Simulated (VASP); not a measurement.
# O2 in VASP: notebook

The runs below take O2 through single point, with RPBE, PBE+D4, PBEsol.

All numbers are computed with VASP 6.6.1; they aren't measurements. Logs are shortened: lines on timing, memory, paths and dates and some standing lists are left out, and cuts for length are marked.

### Step 1. The cell of the first run

The cell holds a molecule in a box, 2 atoms: a = 11.626 Å, b = 12.126 Å, c = 12.626 Å, α = 90.00°, β = 90.00°, γ = 90.00°.

### Step 2. Single point, RPBE, collinear spin, ferromagnetic start

Input file INCAR:

```
ALGO = Normal
EDIFF = 1E-6
ENCUT = 520
GGA = RP
GGA_COMPAT = F
ISIF = 2
ISMEAR = 0
ISPIN = 2
LASPH = T
LCHARG = F
LORBIT = 11
LREAL = F
LWAVE = F
MAGMOM = 1.1 1.1
NBANDS = 17
NELM = 200
NELMDL = -8
PREC = Accurate
SIGMA = 0.005
```

Input file KPOINTS:

```
k-points
0
Gamma
  1 1 1
```

Input file POSCAR:

```
O
1.0
   11.6260970939      0.0000000000      0.0000000000
    0.0000000000     12.1260970939      0.0000000000
    0.0000000000      0.0000000000     12.6260970939
O
2
Direct
    0.5547267374      0.5226840286      0.5101710345
    0.4559330026      0.4908080514      0.4961895055
```

Potentials or basis: VASP PAW PBE potentials, release 64 (O).

Run with:

```
$ cat potpaw_PBE.64/O/POTCAR > POTCAR
$ mpirun -np 1 vasp_gam > vasp.out
```

OUTCAR:

```text
EDIFF = 1E-6
   ENCUT = 520
   GGA = RP
   ISIF = 2
   ISMEAR = 0
   ISPIN = 2
   LASPH = T
   LORBIT = 11
   LREAL = F
   NELM = 200
   NELMDL = -8
   PREC = Accurate

 ion  position               nearest neighbor table
   1  0.555  0.523  0.510-   2 1.22
   2  0.456  0.491  0.496-   1 1.22

  LATTYP: Found a simple orthorhombic cell.
 ALAT       =    11.6260970939
 B/A-ratio  =     1.0430066940
 C/A-ratio  =     1.0860133880

  Lattice vectors:

 A1 = (  11.6260970939,   0.0000000000,   0.0000000000)
 A2 = (   0.0000000000,  12.1260970939,   0.0000000000)
 A3 = (   0.0000000000,   0.0000000000,  12.6260970939)

Analysis of symmetry for initial positions (statically):
=====================================================================
 Subroutine PRICEL returns:
 Original cell was already a primitive cell.

 Routine SETGRP: Setting up the symmetry group for a
 simple orthorhombic supercell.

 Subroutine GETGRP returns: Found  2 space group operations
 (whereof  1 operations were pure point group operations)
 out of a pool of  8 trial point group operations.

The static configuration has the point symmetry C_1 .
 The point group associated with its full space group is S_2 .

Analysis of symmetry for dynamics (positions and initial velocities):
=====================================================================
 Subroutine PRICEL returns:
 Original cell was already a primitive cell.

 Routine SETGRP: Setting up the symmetry group for a
 simple orthorhombic supercell.

 Subroutine GETGRP returns: Found  2 space group operations
 (whereof  1 operations were pure point group operations)
 out of a pool of  8 trial point group operations.

The dynamic configuration has the point symmetry C_1 .
 The point group associated with its full space group is S_2 .

Analysis of structural, dynamic, and magnetic symmetry:
=====================================================================
 Subroutine PRICEL returns:
 Original cell was already a primitive cell.

 Routine SETGRP: Setting up the symmetry group for a
 simple orthorhombic supercell.

 Subroutine GETGRP returns: Found  2 space group operations
 (whereof  1 operations were pure point group operations)
 out of a pool of  8 trial point group operations.

The overall configuration has the point symmetry C_1 .
 The point group associated with its full space group is S_2 .

 Subroutine INISYM returns: Found  2 space group operations
 (whereof  1 operations are pure point group operations),
 and found     1 'primitive' translations

----------------------------------------------------------------------------------------

                                     Primitive cell

  volume of cell :    1780.0168

  direct lattice vectors                    reciprocal lattice vectors
    11.626097094  0.000000000  0.000000000     0.086013388  0.000000000  0.000000000
     0.000000000 12.126097094  0.000000000     0.000000000  0.082466765  0.000000000
     0.000000000  0.000000000 12.626097094     0.000000000  0.000000000  0.079201038

  length of vectors
    11.626097094 12.126097094 12.626097094     0.086013388  0.082466765  0.079201038

  position of ions in fractional coordinates (direct lattice)
     0.554726737  0.522684029  0.510171034
     0.455933003  0.490808051  0.496189505

  ion indices of the primitive-cell ions
   primitive index   ion index
                 1           1
                 2           2

----------------------------------------------------------------------------------------

 KPOINTS: k-points

Automatic generation of k-mesh.
 Grid dimensions read from file:
 generate k-points for:    1    1    1

 Generating k-lattice:

  Cartesian coordinates                     Fractional coordinates (reciprocal lattice)
     0.086013388  0.000000000  0.000000000     1.000000000  0.000000000  0.000000000
     0.000000000  0.082466765  0.000000000     0.000000000  1.000000000  0.000000000
     0.000000000  0.000000000  0.079201038     0.000000000  0.000000000  1.000000000

  Length of vectors
     0.086013388  0.082466765  0.079201038

  Shift w.r.t. Gamma in fractional coordinates (k-lattice)
     0.000000000  0.000000000  0.000000000

 Subroutine IBZKPT returns following result:
 ===========================================

 Found      1 irreducible k-points:

 Following reciprocal coordinates:
            Coordinates               Weight
  0.000000  0.000000  0.000000      1.000000
   k-points           NKPTS =      1   k-points in BZ     NKDIM =      1   number of bands    NBANDS=     17
   number of dos      NEDOS =    301   number of ions     NIONS =      2
   total plane-waves  NPLWV = 777600
   dimension x,y,z NGX =    90 NGY =   90 NGZ =   96
   dimension x,y,z NGXF=   180 NGYF=  180 NGZF=  192
   ions per type =               2
   NGX,Y,Z   is equivalent  to a cutoff of  12.87, 12.34, 12.64 a.u.
   NGXF,Y,Z  is equivalent  to a cutoff of  25.74, 24.68, 25.28 a.u.
 SYSTEM =  unknown system
   PREC   = accura    normal or accurate (medium, high low for compatibility)
   ISTART =      0    job   : 0-new  1-cont  2-samecut
   ICHARG =      2    charge: 1-file 2-atom 10-const
   ISPIN  =      2    spin polarized calculation?
   LNONCOLLINEAR =      F non collinear calculations
   LSORBIT =      F    spin-orbit coupling
   LASPH  =      T    aspherical Exc in radial PAW
   ENCUT  =  520.0 eV  38.22 Ry    6.18 a.u.  21.62 22.55 23.48*2*pi/ulx,y,z
   NELM   =    200;   NELMIN=  2; NELMDL= -8     # of ELM steps
   EDIFF  = 0.1E-05   stopping-criterion for ELM
   LREAL  =      F    real-space projection
   EDIFFG = 0.1E-04   stopping-criterion for IOM
   NSW    =      0    number of steps for IOM
   IBRION =     -1    ionic relax: 0-MD 1-quasi-New 2-CG
   NFREE  =      0    steps in history (QN), initial steepest desc. (CG)
   ISIF   =      2    stress and relaxation
   ISYM   =      2    0-nonsym 1-usesym 2-fastsym
   POTIM  = 0.5000    time-step for ionic-motion
   TEBEG  =    0.0;   TEEND  =   0.0 temperature during run
   PSTRESS=    0.0 pullay stress
   NELECT =      12.0000    total number of electrons
   NUPDOWN=      -1.0000    fix difference up-down
   EMIN   =  10.00;   EMAX   =-10.00  energy-range for DOS
   EFERMI =   0.00;   METHOD = LEGACY
   ISMEAR =     0;   SIGMA  =   0.01  broadening in eV -4-tet -1-fermi 0-gaus
   EFERMI_NEDOS =   21; number of points for ismear=-14 and -15
   IALGO  =     38    algorithm
   IMIX   =      4    mixing-type and parameters
     AMIX     =   0.40;   BMIX     =  1.00
     AMIX_MAG =   1.60;   BMIX_MAG =  1.00
  volume/ion in A,a.u.               =     890.01      6006.07
  Fermi-wavevector in a.u.,A,eV,Ry     =   0.309262  0.584421  1.301306  0.095643
  Thomas-Fermi vector in A             =   1.185817
   LORBIT       =     11    0 simple, 1 ext, 2 COOP (PROOUT), +10 PAW based schemes
   GGA     = RP    functional components
   LHFCALC =     F    Hartree Fock is set to
   AEXX    =    0.0000 exact exchange contribution
   IVDW    =     0    specifies the selected vdW correction
   LEPSILON=     F    determine dielectric tensor
   LRPA    =     F    only Hartree local field effects (RPA)
 spin polarized calculation
 Gauss-broadening in eV      SIGMA  =   0.01
  energy-cutoff  :      520.00
  volume of cell :     1780.02
 maximum number of plane-waves:     23975
 NGX is ok and might be reduce to    90

 number of electron      12.0000002 magnetization       1.9999758

 Free energy of the ion-electron system (eV)
  ---------------------------------------------------
  ext. energy  EPLUGINS =         0.00000000
  ---------------------------------------------------
  free energy    TOTEN  =        -9.60305977 eV

  energy without entropy =       -9.60305977  energy(sigma->0) =       -9.60305977

 E-fermi :  -6.7338     XC(G=0):  -0.3428

 val. band max:       -6.8425192684   @ k =   0.0000   0.0000   0.0000
 cond. band min:      -4.4690800951   @ k =   0.0000   0.0000   0.0000
 fundamental gap:      2.3734391734
 Fermi energy:        -6.7338479074

 spin component 1

 k-point     1 :       0.0000    0.0000    0.0000
  band No.  band energies     occupation
      1     -32.6702      1.00000
      2     -20.6132      1.00000
      3     -13.3288      1.00000
      4     -13.2788      1.00000
      5     -13.2787      1.00000
      6      -6.8425      1.00000
[... 9 lines left out ...]
     16       1.6360      0.00000
     17       1.6547      0.00000
 Fermi energy:        -6.7338479074

 spin component 2

 k-point     1 :       0.0000    0.0000    0.0000
  band No.  band energies     occupation
      1     -31.4437      1.00000
      2     -18.7940      1.00000
      3     -12.4306      1.00000
      4     -11.3773      1.00000
      5     -11.3773      1.00000
      6      -4.4691      0.00000
[... 9 lines left out ...]
     16       1.7080      0.00000
     17       1.7320      0.00000

------------------------ aborting loop because EDIFF is reached ----------------------------------------

  FORCE on cell =-STRESS in cart. coord.  units (eV):
  Direction    XX          YY          ZZ          XY          YZ          ZX
  --------------------------------------------------------------------------------------
  -------------------------------------------------------------------------------------
  Total        1.0328066      0.0572076     -0.0407641      0.3701815      0.0568839      0.1692175
  in kB        0.9296200      0.0514921     -0.0366914      0.3331971      0.0512007      0.1523112
  external PRESSURE =       0.3148069 kB  Pullay stress =       0.0000000 kB

 VOLUME and BASIS-vectors are now :
 -----------------------------------------------------------------------------
  energy-cutoff  :      520.00
  volume of cell :     1780.02
      direct lattice vectors                 reciprocal lattice vectors
    11.626097094  0.000000000  0.000000000     0.086013388  0.000000000  0.000000000
     0.000000000 12.126097094  0.000000000     0.000000000  0.082466765  0.000000000
     0.000000000  0.000000000 12.626097094     0.000000000  0.000000000  0.079201038

 POSITION                                       TOTAL-FORCE (eV/Angst)
 -----------------------------------------------------------------------------------
      6.44931      6.33812      6.44147         0.965046      0.324402      0.148205
      5.30072      5.95159      6.26494        -0.965046     -0.324402     -0.148205
 -----------------------------------------------------------------------------------
    total drift:                               -0.000025     -0.000084      0.000024

  FREE ENERGIE OF THE ION-ELECTRON SYSTEM (eV)
  ---------------------------------------------------
  free  energy   TOTEN  =        -9.6030597694 eV

  energy  without entropy=       -9.6030597694  energy(sigma->0) =       -9.60305977

 total charge

# of ion       s       p       d       tot
------------------------------------------
    1        1.617   3.291   0.000   4.908
    2        1.617   3.291   0.000   4.908
--------------------------------------------------
tot          3.234   6.582   0.000   9.816

 magnetization (x)

# of ion       s       p       d       tot
------------------------------------------
    1        0.010   0.801   0.000   0.811
    2        0.010   0.801   0.000   0.811
--------------------------------------------------
tot          0.020   1.602   0.000   1.622
```

Run time: 12 min. Hardware: 1 thread of Intel Xeon 8481C, shared host; peak memory 1.7 GiB.

What came out:

| Quantity | Value |
| --- | --- |
| Free energy | -9.6031 eV |
| Largest force | 1.029 eV/Å |
| Gap between the frontier levels | 2.37 eV |
| Net moment | 2.00 μB per cell |
| Site moments | O +0.81 μB |
| Valence electrons inside the program's atomic spheres | O 4.91 |

Forces on the atoms (eV/Å):
```
O    0.965  0.324  0.148
O   -0.965 -0.324 -0.148
```

Caveat: the standard files for N, O and F lose accuracy on very short bonds; the PAW data sets were made with another functional, which shifts forces and pressure a little.

(Part 1 of 2 ends here.)
